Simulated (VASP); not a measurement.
A run of VASP 6.6.1:

Contents of INCAR:

```
PREC     = Accurate       # precision mode
ENCUT    = 600            # plane-wave cutoff, eV
EDIFF    = 1E-6           # SCF threshold, eV
ISMEAR   = 0              # smearing method
SIGMA    = 0.1            # smearing width, eV
LREAL    = False          # projectors in reciprocal space
LASPH    = True           # aspherical terms in the spheres
NELM     = 200            # most SCF steps
ALGO     = Normal         # electronic algorithm
ISIF     = 2              # what is computed and relaxed
LWAVE    = False          # write WAVECAR
LCHARG   = False          # write CHGCAR
ISPIN    = 2              # spin polarisation
MAGMOM   = 0 0 0 1        # initial moments
LORBIT   = 11             # projections on sites
GGA      = PE             # functional
NBANDS   = 18             # bands
GGA_COMPAT= False
```

KPOINTS

```
Automatic mesh
0
Gamma
  6 6 6
```

POSCAR

```
B3C
1.0
    2.9055416039      0.0000000000      0.0000000000
    0.0000000000      2.9055416039      0.0000000000
    0.0000000000      0.0000000000      2.9055416039
B C
3 1
Direct
    0.5000000000      0.0000000000      0.0000000000
    0.0000000000      0.5000000000      0.0000000000
    0.0000000000      0.0000000000      0.5000000000
    0.5000000000      0.5000000000      0.5000000000
```

Potentials or basis: VASP PAW PBE potentials, release 64 (B, C).

Run with:

```console
$ cat potpaw_PBE.64/B/POTCAR potpaw_PBE.64/C/POTCAR > POTCAR
$ mpirun -np 1 vasp_std > vasp.out
```

Hardware: 1 thread of Intel(R) Xeon(R) Processor (Emerald Rapids) (shared host).

Question: How long does it take, and how much memory?

Answer: It took 14 s on 1 thread of Intel(R) Xeon(R) Processor (Emerald Rapids) (shared host), peak memory 0.15 GiB. Counts: scf iterations 13, k points 20.
